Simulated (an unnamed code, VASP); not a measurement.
**Two plane-wave programs on Rb3W**

```
Rb W
1.0
     5.73501    0.00000    0.00000
     0.00000    5.73501    0.00000
     0.00000    0.00000    5.73501
Rb W
3 1
Direct
  0.00000 0.50000 0.50000
  0.50000 0.00000 0.50000
  0.50000 0.50000 0.00000
  0.00000 0.00000 0.00000
```

Alike in both runs: functional PBE; k mesh 8 × 8 × 8; occupations gaussian, width 0.1 eV; no spin polarisation.

The unnamed code relaxed the structure, and its values are those at the end. VASP's run is a single point on that final structure, the one shown.

|  | VASP | unnamed code |
| --- | --- | --- |
| version | VASP 6.6.1 | unnamed code |
| potentials or method | VASP PAW PBE potentials, release 64 (Rb_sv, W_sv) | scalar-relativistic, plane waves, PAW |
| plane-wave cutoff (eV) | 520 | 420 |
| valence electrons in the cell | 41 | 41 |

```tsv
	VASP	unnamed code	unnamed code less VASP
gap on the k mesh at the Fermi level (eV)	none	none	-
pressure (GPa)	0.0	0.0	0.00
```

A gap of «none» marks a metal or a gap that the smearing closes. The functional is the same, so the differences come from potentials, cutoffs and numerics.

Neither program's run includes spin-orbit coupling.

Time and hardware:

|  | unnamed code | VASP |
| --- | --- | --- |
| wall time | 30 s | not given |
| run on | 1 thread | 1 core |
| processor | Arm Neoverse V2 | Intel Xeon Platinum 8488C (Sapphire Rapids) |
| launch command | `dft run input.yaml --threads 1 --pin off --max-ram 2560MiB --backend cpu --events-out ev --progress --plain --runs-dir out` | `mpirun -np 1 vasp_std > vasp.out` |

Each run was timed once on a shared host, so it is rough. The unnamed code's time covers its whole relaxation, of 4 steps. The unnamed code was a development build.
